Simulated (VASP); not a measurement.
# H4CO: single point with r2SCAN

The system is H4CO.

```
C O H
1.0
     7.38032    0.00000    0.00000
     0.00000    7.38032    0.00000
     0.00000    0.00000    7.38032
C O H
6 6 24
Direct
  0.20019 0.65921 0.26701
  0.80419 0.46228 0.56500
  0.45592 0.86362 0.88348
  0.97411 0.13167 0.05089
  0.54305 0.06314 0.36769
  0.03167 0.01697 0.57474
  0.30115 0.70707 0.42273
  0.96843 0.53145 0.63954
  0.44227 0.69805 0.78472
  0.13863 0.19822 0.12682
  0.61470 0.87995 0.34937
  0.88465 0.89358 0.60071
  0.05994 0.70439 0.27123
  0.41838 0.76017 0.38523
  0.25976 0.71505 0.14410
  0.20595 0.51400 0.24782
  0.75795 0.35463 0.65809
  0.06853 0.51704 0.55540
  0.69263 0.56076 0.56777
  0.84144 0.40592 0.43630
  0.55731 0.83732 0.99170
  0.36409 0.72245 0.68649
  0.51047 0.96482 0.79598
  0.33053 0.91770 0.94415
  0.87253 0.09582 0.15796
  0.21883 0.24449 0.04272
  0.90736 0.22443 0.96087
  0.00251 0.00233 0.97760
  0.40922 0.05752 0.30847
  0.72338 0.87579 0.42880
  0.54229 0.11124 0.50812
  0.61837 0.16614 0.29141
  0.99560 0.15916 0.59672
  0.94386 0.77957 0.63396
  0.13589 0.98754 0.67562
  0.08593 0.99765 0.43689
```

- Program: VASP 6.6.1
- Task: single point
- Functional: r2SCAN
- Potentials or basis: VASP PAW PBE potentials, release 64 (C, O, H)
- Cutoff: 580 eV
- k mesh: 1 × 1 × 1
- Occupations: fermi-dirac, width 0.02 eV
- Spin: no spin polarisation
- Dipole correction: no
- Further INCAR settings: LREAL = Auto; ALGO = Normal; EDIFF = 1e-06; NBANDS = 66

```yaml
Pressure: 0.1 GPa
Largest_force: 3.100 eV/Å
Band_gap_on_the_k_mesh: 5.51 eV
```

Forces on the atoms (eV/Å):
```
C    0.441 -0.174 -0.680
C   -0.174 -0.638  0.986
C    0.924 -0.651  0.880
C   -0.008 -1.575  0.146
C    0.269 -0.328 -0.293
C    0.569 -0.082 -0.372
O    0.143  0.371  0.315
O    0.760  0.844  0.444
O    0.119  0.020  1.244
O   -1.804 -0.753  2.406
O    0.276  1.087  0.297
O    0.003  0.406  0.195
H   -0.233  0.128  0.343
H   -0.079 -0.191  0.232
H    0.059  0.224 -0.069
H   -0.303 -0.526  0.038
H    0.064 -0.060 -0.383
H   -0.296  0.019  0.159
H    0.472  0.194 -0.428
H   -0.677 -0.197 -0.772
H   -0.576  0.280 -0.269
H   -0.808 -0.155 -1.338
H    0.421  0.908 -0.510
H   -0.047 -0.435 -0.081
H    1.014  0.381 -0.281
H    1.142  0.817 -1.967
H   -0.068  0.592 -0.492
H   -0.282  0.522  0.140
H   -0.433  0.180  0.191
H   -0.277 -0.203 -0.017
H   -0.231 -0.336  0.036
H    0.272 -0.301 -0.161
H   -0.511 -0.187 -0.097
H   -0.526 -0.465 -0.078
H    0.243 -0.037 -0.167
H    0.142  0.320  0.400
```

Stress tensor (GPa, compression positive):
```
-0.47  0.72  0.27
 0.72 -0.18 -0.59
 0.27 -0.59  0.99
```

Levels at points of the mesh, in eV from the valence-band top:
| k point | band 38 | band 39 | band 40 | band 41 | band 42 | band 43 | band 44 | band 45 | band 46 | band 47 |
| --- | --- | --- | --- | --- | --- | --- | --- | --- | --- | --- |
| (0.00, 0.00, 0.00) | -0.60 | -0.51 | -0.49 | -0.11 | 0.00 | 5.51 | 6.54 | 7.03 | 7.34 | 7.62 |

Wall time 6.4 min on 1 thread of Intel Xeon 8481C, on a shared host, peak memory 0.53 GiB.

Caveat: the k points lie up to 0.85 Å⁻¹ apart; the PAW data sets were made with another functional, which shifts forces and pressure a little.
